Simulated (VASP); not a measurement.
# AlCu (Pm-3m) in VASP: further runs

AlCu is run at these levels: r2SCAN; tasks: relaxation of cell and atoms, single point.

Program: VASP 6.6.1. These are calculated values, not measurements. Logs are shortened: lines on timing, memory, paths and dates and some standing lists are left out, and cuts for length are marked.

### 1 The cell of the first run

The structure is cubic, space group Pm-3m (No. 221). The conventional cell has a = 2.998 Å, b = 2.998 Å, c = 2.998 Å, α = 90.00°, β = 90.00°, γ = 90.00°. Within 3.4 Å of Al (site symmetry m-3m) lie 8 Cu at 2.60 Å and 6 Al at 3.00 Å. Cu (site symmetry m-3m) has 8 Al at 2.60 Å and 6 Cu at 3.00 Å within 3.4 Å.

### 2 Relaxation of cell and atoms, r2SCAN

Input file POSCAR:

```
AlCu
1.0
    2.9975090000      0.0000000000      0.0000000000
    0.0000000000      2.9975090000      0.0000000000
    0.0000000000      0.0000000000      2.9975090000
Al Cu
1 1
Direct
    0.0000000000      0.0000000000      0.0000000000
    0.5000000000      0.5000000000      0.5000000000
```

Input file INCAR.step1:

```
ALGO = Normal ; EDIFF = 1E-4
ENCUT = 600 ; GGA = PE
ISMEAR = 0 ; LASPH = T
LCHARG = F ; LREAL = F
LWAVE = T ; NELM = 100
PREC = Accurate ; SIGMA = 0.1
```

Input file INCAR.step2:

```
ALGO = Normal ; EDIFF = 1E-7
EDIFFG = -0.005 ; ENCUT = 600
IBRION = 2 ; ISIF = 3
ISMEAR = 0 ; ISTART = 1
LASPH = T ; LCHARG = F
LMIXTAU = T ; LREAL = F
LWAVE = F ; METAGGA = R2SCAN
NELM = 100 ; NSW = 100
PREC = Accurate ; SIGMA = 0.1
```

Input file KPOINTS:

```
k-points
0
Gamma
  14 14 14
```

Potentials or basis: VASP PAW PBE potentials, release 64 (Al, Cu).

On the command line:

```console
$ cat potpaw_PBE.64/Al/POTCAR potpaw_PBE.64/Cu/POTCAR > POTCAR
$ cp INCAR.step1 INCAR
$ mpirun -np 1 vasp_std > vasp.out
$ cp INCAR.step2 INCAR
$ mpirun -np 1 vasp_std > vasp.out
```

OUTCAR:

```text
EDIFF = 1E-7
   EDIFFG = -0.005
   ENCUT = 600
   IBRION = 2
   ISIF = 3
   ISMEAR = 0
   ISTART = 1
   LASPH = T
   LREAL = F
   METAGGA = R2SCAN
   NELM = 100
   NSW = 100
   PREC = Accurate

 ion  position               nearest neighbor table
   1  0.000  0.000  0.000-   2 2.60   2 2.60   2 2.60   2 2.60   2 2.60   2 2.60   2 2.60   2 2.60

   2  0.500  0.500  0.500-   1 2.60   1 2.60   1 2.60   1 2.60   1 2.60   1 2.60   1 2.60   1 2.60

  LATTYP: Found a simple cubic cell.
 ALAT       =     2.9975090000

  Lattice vectors:

 A1 = (   2.9975090000,   0.0000000000,   0.0000000000)
 A2 = (   0.0000000000,   2.9975090000,   0.0000000000)
 A3 = (   0.0000000000,   0.0000000000,   2.9975090000)

Analysis of symmetry for initial positions (statically):
=====================================================================
 Subroutine PRICEL returns:
 Original cell was already a primitive cell.

 Routine SETGRP: Setting up the symmetry group for a
 simple cubic supercell.

 Subroutine GETGRP returns: Found 48 space group operations
 (whereof 48 operations were pure point group operations)
 out of a pool of 48 trial point group operations.

The static configuration has the point symmetry O_h .

Analysis of symmetry for dynamics (positions and initial velocities):
=====================================================================
 Subroutine PRICEL returns:
 Original cell was already a primitive cell.

 Routine SETGRP: Setting up the symmetry group for a
 simple cubic supercell.

 Subroutine GETGRP returns: Found 48 space group operations
 (whereof 48 operations were pure point group operations)
 out of a pool of 48 trial point group operations.

The dynamic configuration has the point symmetry O_h .

 Subroutine INISYM returns: Found 48 space group operations
 (whereof 48 operations are pure point group operations),
 and found     1 'primitive' translations

----------------------------------------------------------------------------------------

                                     Primitive cell

  volume of cell :      26.9328

  direct lattice vectors                    reciprocal lattice vectors
     2.997509000  0.000000000  0.000000000     0.333610341  0.000000000  0.000000000
     0.000000000  2.997509000  0.000000000     0.000000000  0.333610341  0.000000000
     0.000000000  0.000000000  2.997509000     0.000000000  0.000000000  0.333610341

  length of vectors
     2.997509000  2.997509000  2.997509000     0.333610341  0.333610341  0.333610341

  position of ions in fractional coordinates (direct lattice)
     0.000000000  0.000000000  0.000000000
     0.500000000  0.500000000  0.500000000

  ion indices of the primitive-cell ions
   primitive index   ion index
                 1           1
                 2           2

----------------------------------------------------------------------------------------

 KPOINTS: k-points

Automatic generation of k-mesh.
 Grid dimensions read from file:
 generate k-points for:   14   14   14

 Generating k-lattice:

  Cartesian coordinates                     Fractional coordinates (reciprocal lattice)
     0.023829310  0.000000000  0.000000000     0.071428571  0.000000000  0.000000000
     0.000000000  0.023829310  0.000000000     0.000000000  0.071428571  0.000000000
     0.000000000  0.000000000  0.023829310     0.000000000  0.000000000  0.071428571

  Length of vectors
     0.023829310  0.023829310  0.023829310

  Shift w.r.t. Gamma in fractional coordinates (k-lattice)
     0.000000000  0.000000000  0.000000000

 Subroutine IBZKPT returns following result:
 ===========================================

 Found    120 irreducible k-points:

 Following reciprocal coordinates:
            Coordinates               Weight
  0.000000  0.000000  0.000000      1.000000
  0.071429  0.000000  0.000000      6.000000
  0.142857  0.000000  0.000000      6.000000
  0.214286  0.000000  0.000000      6.000000
  0.285714  0.000000  0.000000      6.000000
  0.357143  0.000000  0.000000      6.000000
[... 16 lines left out ...]
  0.285714  0.214286  0.000000     24.000000
  0.357143  0.214286  0.000000     24.000000
 [... further k-points ...]
   k-points           NKPTS =    120   k-points in BZ     NKDIM =    120   number of bands    NBANDS=     11
   number of dos      NEDOS =    301   number of ions     NIONS =      2
   total plane-waves  NPLWV =  13824
   dimension x,y,z NGX =    24 NGY =   24 NGZ =   24
   dimension x,y,z NGXF=    48 NGYF=   48 NGZF=   48
   ions per type =               1   1
   NGX,Y,Z   is equivalent  to a cutoff of  13.31, 13.31, 13.31 a.u.
   NGXF,Y,Z  is equivalent  to a cutoff of  26.62, 26.62, 26.62 a.u.
 SYSTEM =  unknown system
   PREC   = accura    normal or accurate (medium, high low for compatibility)
   ISTART =      1    job   : 0-new  1-cont  2-samecut
   ICHARG =      0    charge: 1-file 2-atom 10-const
   ISPIN  =      1    spin polarized calculation?
   LNONCOLLINEAR =      F non collinear calculations
   LSORBIT =      F    spin-orbit coupling
   LASPH  =      T    aspherical Exc in radial PAW
   ENCUT  =  600.0 eV  44.10 Ry    6.64 a.u.   5.99  5.99  5.99*2*pi/ulx,y,z
   NELM   =    100;   NELMIN=  2; NELMDL=  0     # of ELM steps
   EDIFF  = 0.1E-06   stopping-criterion for ELM
   LREAL  =      F    real-space projection
   EDIFFG = -.5E-02   stopping-criterion for IOM
   NSW    =    100    number of steps for IOM
   IBRION =      2    ionic relax: 0-MD 1-quasi-New 2-CG
   NFREE  =      1    steps in history (QN), initial steepest desc. (CG)
   ISIF   =      3    stress and relaxation
   ISYM   =      2    0-nonsym 1-usesym 2-fastsym
   POTIM  = 0.5000    time-step for ionic-motion
   TEBEG  =    0.0;   TEEND  =   0.0 temperature during run
   PSTRESS=    0.0 pullay stress
   NELECT =      14.0000    total number of electrons
   NUPDOWN=      -1.0000    fix difference up-down
   EMIN   =  10.00;   EMAX   =-10.00  energy-range for DOS
   EFERMI =   0.00;   METHOD = LEGACY
   ISMEAR =     0;   SIGMA  =   0.10  broadening in eV -4-tet -1-fermi 0-gaus
   EFERMI_NEDOS =   21; number of points for ismear=-14 and -15
   IALGO  =     38    algorithm
   IMIX   =      4    mixing-type and parameters
     AMIX     =   0.40;   BMIX     =  1.00
     AMIX_MAG =   1.60;   BMIX_MAG =  1.00
  volume/ion in A,a.u.               =      13.47        90.88
  Fermi-wavevector in a.u.,A,eV,Ry     =   1.316306  2.487459 23.574307  1.732663
  Thomas-Fermi vector in A             =   2.446428
   LORBIT       =      0    0 simple, 1 ext, 2 COOP (PROOUT), +10 PAW based schemes
   METAGGA = R2SCAN    functional components
   LHFCALC =     F    Hartree Fock is set to
   AEXX    =    0.0000 exact exchange contribution
   IVDW    =     0    specifies the selected vdW correction
   LEPSILON=     F    determine dielectric tensor
   LRPA    =     F    only Hartree local field effects (RPA)
 conjugate gradient relaxation of ions
 non-spin polarized calculation
 Gauss-broadening in eV      SIGMA  =   0.10
  energy-cutoff  :      600.00
  volume of cell :       26.93
 maximum number of plane-waves:       919
 NGX is ok and might be reduce to    24

--------------------------------------- Ionic step        1  -------------------------------------------

 number of electron      14.0000020 magnetization

 Free energy of the ion-electron system (eV)
  ---------------------------------------------------
  ext. energy  EPLUGINS =         0.00000000
  ---------------------------------------------------
  free energy    TOTEN  =       -17.87961661 eV

  energy without entropy =      -17.87680975  energy(sigma->0) =      -17.87821318

------------------------ aborting loop because EDIFF is reached ----------------------------------------

  FORCE on cell =-STRESS in cart. coord.  units (eV):
  Direction    XX          YY          ZZ          XY          YZ          ZX
  --------------------------------------------------------------------------------------
  -------------------------------------------------------------------------------------
  Total       -0.8339222     -0.8339222     -0.8339222     -0.0000000      0.0000000     -0.0000000
  in kB      -49.6083297    -49.6083297    -49.6083297     -0.0000000      0.0000000     -0.0000000
  external PRESSURE =     -49.6083297 kB  Pullay stress =       0.0000000 kB

 VOLUME and BASIS-vectors are now :
 -----------------------------------------------------------------------------
  energy-cutoff  :      600.00
  volume of cell :       26.93
      direct lattice vectors                 reciprocal lattice vectors
     2.997509000  0.000000000  0.000000000     0.333610341  0.000000000  0.000000000
     0.000000000  2.997509000  0.000000000     0.000000000  0.333610341  0.000000000
     0.000000000  0.000000000  2.997509000     0.000000000  0.000000000  0.333610341
[... 37 lines left out ...]
 POSITION                                       TOTAL-FORCE (eV/Angst)
 -----------------------------------------------------------------------------------
      0.00000      0.00000      0.00000         0.000000      0.000000      0.000000
      1.46861      1.46861      1.46861        -0.000000      0.000000      0.000000
 -----------------------------------------------------------------------------------
    total drift:                                0.000000      0.000000     -0.000000

  FREE ENERGIE OF THE ION-ELECTRON SYSTEM (eV)
  ---------------------------------------------------
  free  energy   TOTEN  =       -17.8929083063 eV

  energy  without entropy=      -17.8898499195  energy(sigma->0) =      -17.89137911

--------------------------------------- Ionic step        3  -------------------------------------------

 number of electron      14.0000015 magnetization

 Free energy of the ion-electron system (eV)
  ---------------------------------------------------
  ext. energy  EPLUGINS =         0.00000000
  ---------------------------------------------------
  free energy    TOTEN  =       -17.89710879 eV

  energy without entropy =      -17.89409885  energy(sigma->0) =      -17.89560382

 E-fermi :   9.5498     XC(G=0): -12.6373

 val. band max:        9.4970819984   @ k =   0.4286   0.4286   0.2143
 cond. band min:       9.5689952785   @ k =   0.3571   0.3571   0.3571
 fundamental gap:      0.0719132800
 Fermi energy:         9.5498185073

 k-point     1 :       0.0000    0.0000    0.0000
  band No.  band energies     occupation
      1      -2.9262      2.00000
      2       4.1830      2.00000
      3       4.1830      2.00000
      4       5.3513      2.00000
      5       5.3513      2.00000
      6       5.3513      2.00000
      7      13.7518      0.00000
      8      13.7518      0.00000
      9      13.7518      0.00000
     10      16.0625      0.00000
     11      16.0625      0.00000

 k-point     2 :       0.0714    0.0000    0.0000
  band No.  band energies     occupation
      1      -2.8326      2.00000
      2       4.1864      2.00000
      3       4.1976      2.00000
      4       5.3250      2.00000
      5       5.3250      2.00000
      6       5.3542      2.00000
      7      12.6027      0.00000
      8      13.8646      0.00000
      9      13.8647      0.00000
     10      16.0957      0.00000
     11      17.0782      0.00000
[... 295 lines left out ...]
 k-point    24 :       0.3571    0.2143    0.0000
  band No.  band energies     occupation
      1       0.1165      2.00000
      2       3.6620      2.00000
      3       4.5220      2.00000
      4       4.8810      2.00000
      5       4.9954      2.00000
      6       5.2233      2.00000
      7       7.0242      2.00000
      8      11.4735      0.00000
      9      15.9144      0.00000
     10      17.2277      0.00000
     11      19.8158      0.00000

 [... further k-points ...]

------------------------ aborting loop because EDIFF is reached ----------------------------------------

  FORCE on cell =-STRESS in cart. coord.  units (eV):
  Direction    XX          YY          ZZ          XY          YZ          ZX
  --------------------------------------------------------------------------------------
  -------------------------------------------------------------------------------------
  Total        0.0009602      0.0009602      0.0009602     -0.0000000      0.0000000     -0.0000000
  in kB        0.0595266      0.0595266      0.0595266     -0.0000000      0.0000000     -0.0000000
  external PRESSURE =       0.0595266 kB  Pullay stress =       0.0000000 kB

 VOLUME and BASIS-vectors are now :
 -----------------------------------------------------------------------------
  energy-cutoff  :      600.00
  volume of cell :       25.84
      direct lattice vectors                 reciprocal lattice vectors
     2.956584297  0.000000000 -0.000000000     0.338228137  0.000000000  0.000000000
    -0.000000000  2.956584297 -0.000000000    -0.000000000  0.338228137  0.000000000
     0.000000000  0.000000000  2.956584297     0.000000000  0.000000000  0.338228137

 POSITION                                       TOTAL-FORCE (eV/Angst)
 -----------------------------------------------------------------------------------
      0.00000      0.00000      0.00000         0.000000      0.000000      0.000000
      1.47829      1.47829      1.47829        -0.000000      0.000000      0.000000
 -----------------------------------------------------------------------------------
    total drift:                                0.000000      0.000000     -0.000000

  FREE ENERGIE OF THE ION-ELECTRON SYSTEM (eV)
  ---------------------------------------------------
  free  energy   TOTEN  =       -17.8971087857 eV

  energy  without entropy=      -17.8940988538  energy(sigma->0) =      -17.89560382

 reached required accuracy - stopping structural energy minimisation
```

Run time: 2.5 min. Hardware: 1 thread of Intel Xeon Platinum 8488C (Sapphire Rapids), shared host; peak memory 0.18 GiB.

What came out:

- Free energy: -17.8971 eV
- Relaxed volume: 12.92 Å³/atom
- Relaxed cell: a = 2.957 Å, b = 2.957 Å, c = 2.957 Å, α = 90.00°, β = 90.00°, γ = 90.00°
- Space group after relaxing (to 0.1 Å): Pm-3m (No. 221)
- Energy gained by relaxing: 8.7 meV/atom
- Ionic steps: 3
- Pressure after relaxing: 0.0 GPa
- Band gap on the k mesh: zero (bands 7 and 8 overlap by 5.07 eV)

Step by step:
```csv
step,energy change (eV),largest force (eV/Å),pressure (GPa),volume (Å³)
1,0.0000,0.0000,-4.96,26.93
2,-0.0133,0.0000,2.72,25.34
3,-0.0175,0.0000,0.01,25.84
```

Final structure:
```xyz
2
Lattice="2.9566 0.0000 0.0000 0.0000 2.9566 0.0000 0.0000 0.0000 2.9566" Properties=species:S:1:pos:R:3 pbc="T T T"
Al    0.0000    0.0000    0.0000
Cu    1.4783    1.4783    1.4783
```

Caveat: the PAW data sets were made with another functional, which shifts forces and pressure a little.

[end of part 1 of 2]

The gap in the log of VASP goes by the Fermi energy; the results here count the filled bands.